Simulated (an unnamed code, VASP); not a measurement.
# Two plane-wave programs on Al7FeO12

Contents of INCAR:

```
PREC = Accurate
ENCUT = 520
EDIFF = 1E-7
ISMEAR = 0
SIGMA = 0.05
LREAL = Auto
LASPH = True
NELM = 150
ALGO = Normal
ISIF = 2
LWAVE = False
LCHARG = False
ISPIN = 2
MAGMOM = 2.6 0 0 0 0 0 0 0 0 -0.03 0.07 0 -0.03 0 0.1 -0.01 0 -0.03 -0.02 0
LORBIT = 11
LMAXMIX = 4
LDAU = True
LDAUTYPE = 2
LDAUL = 2 -1 -1
LDAUU = 4 0 0
LDAUJ = 0 0 0
LDAUPRINT = 1
GGA = PS
NBANDS = 70
```

File KPOINTS:

```
Automatic mesh
0
Gamma
  2 4 4
```

POSCAR

```
Al7FeO12
1.0
    4.7540000000      2.7447232000      8.6600000000
   -2.3770000000      1.3723616000      4.3300000000
    0.0000000000     -2.7447232000      4.3300000000
Fe Al O
1 7 12
Direct
    0.4291175000      0.8586560912      0.8601203368
    0.9265515200      0.8533130741      0.8511895457
    0.3228574114      0.6557115396      0.6523493991
    0.8273716776      0.6441611822      0.6480939045
    0.0719360200      0.1514144116      0.1493983691
    0.5754515188      0.1437415246      0.1458819916
    0.1732481491      0.3558139040      0.3523204864
    0.6786882980      0.3474642283      0.3512763345
    0.0277084876      0.4449185032      0.7499054244
    0.5289057585      0.4289618099      0.7523725198
    0.3754050429      0.0570535989      0.4284320759
    0.8757642650      0.0558797233      0.4450936284
    0.2145424636      0.7555570594      0.0585390494
    0.7222131575      0.7470840088      0.0545635759
    0.4730491170      0.5341420187      0.2718950679
    0.9695151316      0.5580532565      0.2508662509
    0.1246356654      0.9470647196      0.5539699184
    0.6368392343      0.9380778116      0.5385386938
    0.2675966450      0.2715730523      0.9451510239
    0.7786029368      0.2513584820      0.9400424035
```

Input for the unnamed code:

```yaml
crystal:
  lattice:
    - [4.754, 2.7447232, 8.66]
    - [-2.377, 1.3723616, 4.33]
    - [0.0, -2.7447232, 4.33]
  atoms:
    - { symbol: Fe, position: [0.4291175, 0.8586560912, 0.8601203368], spin: 2.5 }
    - { symbol: Al, position: [0.92655152, 0.8533130741, 0.8511895457] }
    - { symbol: Al, position: [0.3228574114, 0.6557115396, 0.6523493991] }
    - { symbol: Al, position: [0.8273716776, 0.6441611822, 0.6480939045] }
    - { symbol: Al, position: [0.07193602, 0.1514144116, 0.1493983691] }
    - { symbol: Al, position: [0.5754515188, 0.1437415246, 0.1458819916] }
    - { symbol: Al, position: [0.1732481491, 0.355813904, 0.3523204864] }
    - { symbol: Al, position: [0.678688298, 0.3474642283, 0.3512763345] }
    - { symbol: O, position: [0.0277084876, 0.4449185032, 0.7499054244] }
    - { symbol: O, position: [0.5289057585, 0.4289618099, 0.7523725198] }
    - { symbol: O, position: [0.3754050429, 0.0570535989, 0.4284320759] }
    - { symbol: O, position: [0.875764265, 0.0558797233, 0.4450936284] }
    - { symbol: O, position: [0.2145424636, 0.7555570594, 0.0585390494] }
    - { symbol: O, position: [0.7222131575, 0.7470840088, 0.0545635759] }
    - { symbol: O, position: [0.473049117, 0.5341420187, 0.2718950679] }
    - { symbol: O, position: [0.9695151316, 0.5580532565, 0.2508662509] }
    - { symbol: O, position: [0.1246356654, 0.9470647196, 0.5539699184] }
    - { symbol: O, position: [0.6368392343, 0.9380778116, 0.5385386938] }
    - { symbol: O, position: [0.267596645, 0.2715730523, 0.9451510239] }
    - { symbol: O, position: [0.7786029368, 0.251358482, 0.9400424035] }
basis:
  ecutwfc: 420
  ecutrho_ratio: 4
kpoints:
  mp_grid: { grid: [2, 4, 4] }
hamiltonian:
  xc: pbesol
  hubbard: { sites: [{ site: 0, l: d, u_eff: 4.0 }] }
scf:
  occupations: { method: gaussian, width: 0.05 }
  lower_state_search: "off"
  max_iter: 150
output:
  forces: true
  stress: true
  eigenvalues: true
  populations: true
  hubbard: { sites: [{ site: 0, l: d }] }
magnetization:
  spin_polarized: true
  initial_magnetization: 2.5
  spin_locking: { lock_magnetization: soft, n_iters: 12 }
```

Alike in both runs: task single point; functional PBEsol; k mesh 2 × 4 × 4; occupations gaussian, width 0.05 eV; collinear spin; Hubbard terms Fe d U = 4.0 eV.

```csv
,VASP,unnamed code
version,VASP 6.6.1,unnamed code
potentials or method,"VASP PAW PBE potentials, release 64 (Fe, Al, O)","scalar-relativistic, plane waves, PAW"
plane-wave cutoff (eV),520,420
valence electrons in the cell,101,109
```

The unnamed code gave:

```
gap on the k mesh at the Fermi level (eV)                     : 0.58
least direct gap on the mesh (eV)                             : 0.68
pressure (GPa)                                                : 6.8
traceless stress, the component that is largest in VASP (GPa) : -1.88
rms of the force components (eV/Å)                            : 0.268
net moment per atom (μB)                                      : 0.15
size of the moment on the site where the two differ most (μB) : 2.60
```

Question: Estimate VASP's values.

Answer: gap on the k mesh at the Fermi level (eV): 2.50; least direct gap on the mesh (eV): 2.55; pressure (GPa): 8.0; traceless stress, the component that is largest in VASP (GPa): -1.60; rms of the force components (eV/Å): 0.069; net moment per atom (μB): 0.25; size of the moment on the site where the two differ most (μB): 4.27.

The net moments are unlike, so the other rows may belong to different states. VASP's potentials were made for PBE, not for PBEsol. Site moments also hang on the region over which each program counts them. The programs project onto different local orbitals, so the same U acts differently, and such runs can settle in different states. Atom by atom the forces differ by 0.235 eV/Å (rms over components). VASP's potentials hold 101 valence electrons a cell and the unnamed code's 109, so a difference there can come from the potentials and not from the codes. The unnamed code's warnings: stress scf threshold loose.

Cost of the runs:

- unnamed code: 94 s of wall time on 8 threads of an AMD EPYC (Zen 3), started by `dft run input.yaml --threads 8 --pin off --max-ram 16384MiB --backend cpu --events-out ev --progress --plain --runs-dir out`.

Each time is that of a single run on a host shared with other jobs, which can slow it. A time includes anything else that the run computed. The unnamed code was a development build. These times show the scale of the cost.
